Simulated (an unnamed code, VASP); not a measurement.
Two plane-wave programs on MgBe2S4

```
Mg Be S
1.0
     3.11686    0.00000    0.00000
    -1.55843    2.69928    0.00000
     0.00000    0.00000   10.87342
Mg Be S
1 2 4
Direct
  0.00000 0.00000 0.00000
  0.00000 0.00000 0.75406
  0.00000 0.00000 0.24594
  0.66667 0.33333 0.87154
  0.33333 0.66667 0.63657
  0.66667 0.33333 0.36343
  0.33333 0.66667 0.12846
```

Alike in both runs: task relaxation of cell and atoms; functional PBE; dispersion D3(BJ); k mesh 6 × 6 × 2; occupations gaussian, width 0.1 eV; no spin polarisation.

```csv
,VASP,unnamed code
version,VASP 6.6.1,unnamed code
potentials or method,"VASP PAW PBE potentials, release 64 (Mg, Be, S), cutoff 600 eV","scalar-relativistic, plane waves, PAW"
valence electrons in the cell,30,38
```

VASP gave:

- gap on the k mesh at the Fermi level, each at its own relaxed structure (eV): none
- relaxed volume (Å³/atom): 15.49
- relaxed length of the cell vector where the two differ most in proportion (Å): 11.021

Question: Estimate the unnamed code's values.

Answer: gap on the k mesh at the Fermi level, each at its own relaxed structure (eV): none; relaxed volume (Å³/atom): 15.50; relaxed length of the cell vector where the two differ most in proportion (Å): 11.033.

A gap of «none» marks a metal or a gap that the smearing closes. VASP's potentials hold 30 valence electrons a cell and the unnamed code's 38, so a difference there can come from the potentials and not from the codes.

The k mesh is coarse, so the values compare programs but aren't converged. Noted on VASP's run: the volume moved by over 15 %.

Time and hardware:

- unnamed code: 96 s of wall time on 1 thread of an Intel Xeon at 2.5 GHz (Skylake/Cascade Lake), started by `dft run input.yaml --threads 1 --pin off --max-ram 2560MiB --backend cpu --events-out ev --progress --plain --runs-dir out`.

Each run was timed once on a host shared with other jobs, which can slow it. The unnamed code's time covers its whole relaxation, of 18 steps. The unnamed code was a development build. These times show the scale of the cost.
